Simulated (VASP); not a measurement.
# MgB16N16 in VASP: single point with PBE

Aim: the single point of MgB16N16 with PBE.

Everything below comes from runs of VASP 6.6.1. Logs are shortened: lines on timing, memory, paths and dates and some standing lists are left out, and cuts for length are marked.

## Step 1: The cell of the first run

The cell holds a slab with vacuum, 33 atoms: a = 10.040 Å, b = 10.040 Å, c = 11.000 Å, α = 90.00°, β = 90.00°, γ = 120.00°.

## Step 2: Single point, PBE

INCAR

```
SYSTEM = MgB16N16
ALGO = Normal ; EDIFF = 1E-6
ENCUT = 520 ; GGA = PE
GGA_COMPAT = .False. ; ISIF = 2
ISMEAR = -1 ; LASPH = .True.
LCHARG = .True. ; LELF = .True.
LREAL = Auto ; LVHAR = .True.
LWAVE = .False. ; NBANDS = 87
NELM = 120 ; NELMDL = -8
PREC = Accurate ; SIGMA = 0.02
```

KPOINTS

```
k-points
0
Gamma
  1 1 1
  0 0 0
```

POSCAR

```
MgB16N16
1.0
   10.0400000000      0.0000000000      0.0000000000
   -5.0200000000      8.6948950000      0.0000000000
    0.0000000000      0.0000000000     11.0000000000
B N Mg
16 16 1
Direct
   -0.0001299159     -0.0002510669      0.0858477273
   -0.0001405149      0.2497436714      0.0860712727
   -0.0001487191      0.4997087371      0.0860171818
   -0.0001258123      0.7496862239      0.0857768182
    0.2498462085     -0.0002870650      0.0859700000
    0.2498452949      0.2497206694      0.0860395455
    0.2498393956      0.4997134525      0.0860590909
    0.2498452380      0.7497068107      0.0859892727
    0.4998400907     -0.0002869500      0.0860043636
    0.4998413999      0.2497130788      0.0860539091
    0.4998231715      0.4997017215      0.0859870909
    0.4998056959      0.7496956547      0.0859559091
    0.7498428576     -0.0002634879      0.0859751818
    0.7498454467      0.2497169891      0.0860617273
    0.7498481561      0.4997014915      0.0859670909
    0.7498182526      0.7496831187      0.0857745455
    0.1665086933      0.0830474664      0.0859569091
    0.1665106351      0.3330487602      0.0860807273
    0.1665108096      0.5830467188      0.0860328182
    0.1665108650      0.8330436423      0.0859097273
    0.4165075699      0.0830448211      0.0860304545
    0.4165073287      0.3330477251      0.0860589091
    0.4165086420      0.5830485590      0.0860087273
    0.4165089725      0.8330436423      0.0859957273
    0.6665096431      0.0830467763      0.0860263636
    0.6665111361      0.3330465750      0.0860556364
    0.6665059341      0.5830393582      0.0858661818
    0.6665078626      0.8330464025      0.0858246364
    0.9165115705      0.0830480414      0.0859769091
    0.9165116074      0.3330469201      0.0860986364
    0.9165134372      0.5830457987      0.0859278182
    0.9165183351      0.8330436423      0.0855846364
    0.8230842876      0.8420030374      0.4499237273
```

Potentials or basis: VASP PAW PBE potentials, release 64 (B, N, Mg).

Launch:

```sh
$ cat potpaw_PBE.64/B/POTCAR potpaw_PBE.64/N/POTCAR potpaw_PBE.64/Mg/POTCAR > POTCAR
$ mpirun -np 1 vasp_gam > vasp.out
```

OUTCAR:

```text
SYSTEM = MgB16N16
   EDIFF = 1E-6
   ENCUT = 520
   GGA = PE
   ISIF = 2
   ISMEAR = -1
   LASPH = .True.
   LREAL = Auto
   NELM = 120
   NELMDL = -8
   PREC = Accurate

 ion  position               nearest neighbor table
   1  1.000  1.000  0.086-  17 1.45  29 1.45  32 1.45
   2  1.000  0.250  0.086-  30 1.45  18 1.45  29 1.45
   3  1.000  0.500  0.086-  19 1.45  30 1.45  31 1.45
   4  1.000  0.750  0.086-  20 1.45  31 1.45  32 1.45
   5  0.250  1.000  0.086-  21 1.45  20 1.45  17 1.45
   6  0.250  0.250  0.086-  22 1.45  18 1.45  17 1.45
[... 24 lines left out ...]
  31  0.917  0.583  0.086-   4 1.45  15 1.45   3 1.45
  32  0.917  0.833  0.086-  16 1.45   1 1.45   4 1.45
  33  0.823  0.842  0.450-

  LATTYP: Found a hexagonal cell.
 ALAT       =    10.0400000000
 C/A-ratio  =     1.0956175299

  Lattice vectors:

 A1 = (  10.0400000000,   0.0000000000,   0.0000000000)
 A2 = (  -5.0200000000,   8.6948950000,   0.0000000000)
 A3 = (   0.0000000000,   0.0000000000,  11.0000000000)

Analysis of symmetry for initial positions (statically):
=====================================================================
 Subroutine PRICEL returns:
 Original cell was already a primitive cell.

 Routine SETGRP: Setting up the symmetry group for a
 hexagonal supercell.

 Subroutine GETGRP returns: Found  1 space group operations
 (whereof  1 operations were pure point group operations)
 out of a pool of 24 trial point group operations.

The static configuration has the point symmetry C_1 .

Analysis of symmetry for dynamics (positions and initial velocities):
=====================================================================
 Subroutine PRICEL returns:
 Original cell was already a primitive cell.

 Routine SETGRP: Setting up the symmetry group for a
 hexagonal supercell.

 Subroutine GETGRP returns: Found  1 space group operations
 (whereof  1 operations were pure point group operations)
 out of a pool of 24 trial point group operations.

The dynamic configuration has the point symmetry C_1 .

 Subroutine INISYM returns: Found  1 space group operations
 (whereof  1 operations are pure point group operations),
 and found     1 'primitive' translations

----------------------------------------------------------------------------------------

                                     Primitive cell

  volume of cell :     960.2642

  direct lattice vectors                    reciprocal lattice vectors
    10.040000000  0.000000000  0.000000000     0.099601594  0.057505007  0.000000000
    -5.020000000  8.694895000  0.000000000     0.000000000  0.115010014  0.000000000
     0.000000000  0.000000000 11.000000000     0.000000000  0.000000000  0.090909091

  length of vectors
    10.040000000 10.039999953 11.000000000     0.115010014  0.115010014  0.090909091

  position of ions in fractional coordinates (direct lattice)
     0.999870084  0.999748933  0.085847727
     0.999859485  0.249743671  0.086071273
     0.999851281  0.499708737  0.086017182
     0.999874188  0.749686224  0.085776818
     0.249846209  0.999712935  0.085970000
     0.249845295  0.249720669  0.086039546
[... 25 lines left out ...]
     0.916518335  0.833043642  0.085584636
     0.823084288  0.842003037  0.449923727

  ion indices of the primitive-cell ions
   primitive index   ion index
                 1           1
                 2           2
                 3           3
                 4           4
                 5           5
                 6           6
[... 25 lines left out ...]
                32          32
                33          33

----------------------------------------------------------------------------------------

 KPOINTS: k-points

Automatic generation of k-mesh.
 Grid dimensions read from file:
 generate k-points for:    1    1    1

 Generating k-lattice:

  Cartesian coordinates                     Fractional coordinates (reciprocal lattice)
     0.099601594  0.057505007  0.000000000     1.000000000  0.000000000  0.000000000
     0.000000000  0.115010014  0.000000000     0.000000000  1.000000000  0.000000000
     0.000000000  0.000000000  0.090909091     0.000000000  0.000000000  1.000000000

  Length of vectors
     0.115010014  0.115010014  0.090909091

  Shift w.r.t. Gamma in fractional coordinates (k-lattice)
     0.000000000  0.000000000  0.000000000

 Subroutine IBZKPT returns following result:
 ===========================================

 Found      1 irreducible k-points:

 Following reciprocal coordinates:
            Coordinates               Weight
  0.000000  0.000000  0.000000      1.000000
   k-points           NKPTS =      1   k-points in BZ     NKDIM =      1   number of bands    NBANDS=     87
   number of dos      NEDOS =    301   number of ions     NIONS =     33
   total plane-waves  NPLWV = 537600
   dimension x,y,z NGX =    80 NGY =   80 NGZ =   84
   dimension x,y,z NGXF=   160 NGYF=  160 NGZF=  168
   ions per type =              16  16   1
   NGX,Y,Z   is equivalent  to a cutoff of  13.25, 13.25, 12.70 a.u.
   NGXF,Y,Z  is equivalent  to a cutoff of  26.49, 26.49, 25.39 a.u.
 SYSTEM =  MgB16N16
   PREC   = accura    normal or accurate (medium, high low for compatibility)
   ISTART =      0    job   : 0-new  1-cont  2-samecut
   ICHARG =      2    charge: 1-file 2-atom 10-const
   ISPIN  =      1    spin polarized calculation?
   LNONCOLLINEAR =      F non collinear calculations
   LSORBIT =      F    spin-orbit coupling
   LASPH  =      T    aspherical Exc in radial PAW
   ENCUT  =  520.0 eV  38.22 Ry    6.18 a.u.  18.67 18.67 20.45*2*pi/ulx,y,z
   NELM   =    120;   NELMIN=  2; NELMDL= -8     # of ELM steps
   EDIFF  = 0.1E-05   stopping-criterion for ELM
   LREAL  =      T    real-space projection
   EDIFFG = 0.1E-04   stopping-criterion for IOM
   NSW    =      0    number of steps for IOM
   IBRION =     -1    ionic relax: 0-MD 1-quasi-New 2-CG
   NFREE  =      0    steps in history (QN), initial steepest desc. (CG)
   ISIF   =      2    stress and relaxation
   ISYM   =      2    0-nonsym 1-usesym 2-fastsym
   POTIM  = 0.5000    time-step for ionic-motion
   TEBEG  =    0.0;   TEEND  =   0.0 temperature during run
   PSTRESS=    0.0 pullay stress
   NELECT =     130.0000    total number of electrons
   NUPDOWN=      -1.0000    fix difference up-down
   EMIN   =  10.00;   EMAX   =-10.00  energy-range for DOS
   EFERMI =   0.00;   METHOD = LEGACY
   ISMEAR =    -1;   SIGMA  =   0.02  broadening in eV -4-tet -1-fermi 0-gaus
   EFERMI_NEDOS =   21; number of points for ismear=-14 and -15
   IALGO  =     38    algorithm
   IMIX   =      4    mixing-type and parameters
     AMIX     =   0.40;   BMIX     =  1.00
     AMIX_MAG =   1.60;   BMIX_MAG =  1.00
  volume/ion in A,a.u.               =      29.10       196.37
  Fermi-wavevector in a.u.,A,eV,Ry     =   0.840606  1.588515  9.614122  0.706618
  Thomas-Fermi vector in A             =   1.955015
   LORBIT       =      0    0 simple, 1 ext, 2 COOP (PROOUT), +10 PAW based schemes
   GGA     = PE    functional components
   LHFCALC =     F    Hartree Fock is set to
   AEXX    =    0.0000 exact exchange contribution
   IVDW    =     0    specifies the selected vdW correction
   LEPSILON=     F    determine dielectric tensor
   LRPA    =     F    only Hartree local field effects (RPA)
 non-spin polarized calculation
  energy-cutoff  :      520.00
  volume of cell :      960.26
 maximum number of plane-waves:     12900
 NGX is ok and might be reduce to    80
   NGX = 37   NGY = 37   NGZ = 41

 number of electron     130.0000009 magnetization

 Free energy of the ion-electron system (eV)
  ---------------------------------------------------
  ext. energy  EPLUGINS =         0.00000000
  ---------------------------------------------------
  free energy    TOTEN  =      -281.38710683 eV

  energy without entropy =     -281.38710683  energy(sigma->0) =     -281.38710683

 E-fermi :  -1.5739     XC(G=0):  -4.3989

 val. band max:       -2.1057305211   @ k =   0.0000   0.0000   0.0000
 cond. band min:       1.2824691576   @ k =   0.0000   0.0000   0.0000
 fundamental gap:      3.3881996787
 Fermi energy:        -1.5739410141

 k-point     1 :       0.0000    0.0000    0.0000
  band No.  band energies     occupation
      1     -20.8305      2.00000
      2     -19.6872      2.00000
      3     -19.6847      2.00000
      4     -19.6844      2.00000
      5     -19.6822      2.00000
      6     -19.6820      2.00000
[... 69 lines left out ...]
     76       2.5110      0.00000
     77       2.5117      0.00000
 [bands above 77 left out]

------------------------ aborting loop because EDIFF is reached ----------------------------------------

  FORCE on cell =-STRESS in cart. coord.  units (eV):
  Direction    XX          YY          ZZ          XY          YZ          ZX
  --------------------------------------------------------------------------------------
  -------------------------------------------------------------------------------------
  Total        1.4742291      1.4673951     -0.4396523     -0.0020806      0.0052367     -0.0033295
  in kB        2.4597151      2.4483129     -0.7335491     -0.0034715      0.0087374     -0.0055551
  external PRESSURE =       1.3914930 kB  Pullay stress =       0.0000000 kB

 VOLUME and BASIS-vectors are now :
 -----------------------------------------------------------------------------
  energy-cutoff  :      520.00
  volume of cell :      960.26
      direct lattice vectors                 reciprocal lattice vectors
    10.040000000  0.000000000  0.000000000     0.099601594  0.057505007  0.000000000
    -5.020000000  8.694895000  0.000000000     0.000000000  0.115010014  0.000000000
     0.000000000  0.000000000 11.000000000     0.000000000  0.000000000  0.090909091

 POSITION                                       TOTAL-FORCE (eV/Angst)
 -----------------------------------------------------------------------------------
      5.01996      8.69271      0.94433         0.001148      0.000169     -0.003501
      8.78488      2.17149      0.94678         0.000091      0.000093      0.000230
      7.52997      4.34491      0.94619         0.000123      0.000690      0.003526
      6.27531      6.51844      0.94355        -0.000965      0.000230     -0.000585
     -2.51010      8.69240      0.94567         0.000435      0.000606     -0.001082
      1.25485      2.17129      0.94644         0.000356      0.001216      0.002393
[... 25 lines left out ...]
      5.01997      7.24323      0.94143         0.000065     -0.000276      0.001275
      4.03691      7.32113      4.94916        -0.000996      0.000314      0.000920
 -----------------------------------------------------------------------------------
    total drift:                                0.004513      0.011738     -0.021280

  FREE ENERGIE OF THE ION-ELECTRON SYSTEM (eV)
  ---------------------------------------------------
  free  energy   TOTEN  =      -281.3871068304 eV

  energy  without entropy=     -281.3871068304  energy(sigma->0) =     -281.38710683
```

Wall time 7.4 min (1 thread of Intel Xeon (Emerald Rapids), shared host); peak memory 0.97 GiB.

What came out:

- Free energy: -281.3871 eV
- Largest force: 0.005 eV/Å
- Band gap on the k mesh: 3.39 eV

Forces in eV/Å, atoms in the order of the input:
```
B    0.001  0.000 -0.004
B    0.000  0.000  0.000
B    0.000  0.001  0.004
B   -0.001  0.000 -0.001
B    0.000  0.001 -0.001
B    0.000  0.001  0.002
B    0.000  0.001  0.000
B    0.000  0.001  0.001
B    0.000  0.000  0.002
B    0.001  0.001  0.000
B    0.000  0.001  0.001
B    0.000  0.000 -0.003
B    0.000  0.000 -0.005
B    0.000  0.001  0.002
B    0.000  0.000 -0.002
B    0.000  0.000  0.000
N    0.000 -0.001  0.001
N    0.000 -0.001 -0.001
N    0.000 -0.001 -0.002
N    0.000 -0.001  0.000
N    0.000  0.000 -0.001
N    0.000 -0.001 -0.001
N    0.000 -0.001  0.001
N    0.000  0.000  0.000
N    0.000  0.000  0.001
N    0.000  0.000 -0.001
N    0.000  0.000  0.001
N   -0.001 -0.001  0.001
N    0.000 -0.001  0.003
N    0.000  0.000 -0.002
N    0.000  0.000  0.000
N    0.000  0.000  0.001
Mg  -0.001  0.000  0.001
```

Caveat: the k points lie up to 0.72 Å⁻¹ apart; there is no dipole correction, which matters where the two faces differ.
